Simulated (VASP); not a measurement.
InP: single point with PBE

The system is InP.

```
In P
1.0
     0.00000    2.97984    2.97984
     2.97984    0.00000    2.97984
     2.97984    2.97984    0.00000
In P
1 1
Direct
  0.00000 0.00000 0.00000
  0.25000 0.25000 0.25000
```

```json
{
  "Program": "VASP 6.6.1",
  "Task": "single point",
  "Functional": "PBE",
  "Potentials or basis": "VASP PAW PBE potentials, release 64 (In_d, P)",
  "Cutoff": "500 eV",
  "k mesh": "10 × 10 × 10",
  "Occupations": "gaussian, width 0.02 eV",
  "Spin": "no spin polarisation",
  "Dipole correction": "no",
  "Further INCAR settings": "ALGO = Normal; EDIFF = 1e-06; NBANDS = 16"
}
```

```yaml
Pressure: -0.1 GPa
Band_gap_on_the_k_mesh: 0.44 eV
```

Levels at points of the mesh, in eV from the valence-band top:
```tsv
k point	band 5	band 6	band 7	band 8	band 9	band 10	band 11	band 12	band 13	band 14
(0.00, 0.00, 0.00)	-13.97	-11.19	0.00	0.00	0.00	0.44	4.09	4.09	4.09	8.35
(0.50, 0.00, 0.00)	-13.95	-9.62	-5.47	-0.90	-0.90	1.38	4.80	4.80	6.99	9.26
(0.50, 0.50, 0.00)	-13.94	-9.02	-5.54	-2.16	-2.16	1.85	2.26	8.91	9.26	9.26
```

Run time: 13 s on 1 thread of Intel Xeon 8481C (shared host), peak memory 0.19 GiB.

Caveat: semilocal functionals underestimate gaps, and a narrow one can read as zero; spin-orbit coupling is left out, which moves the levels of the heavy elements.
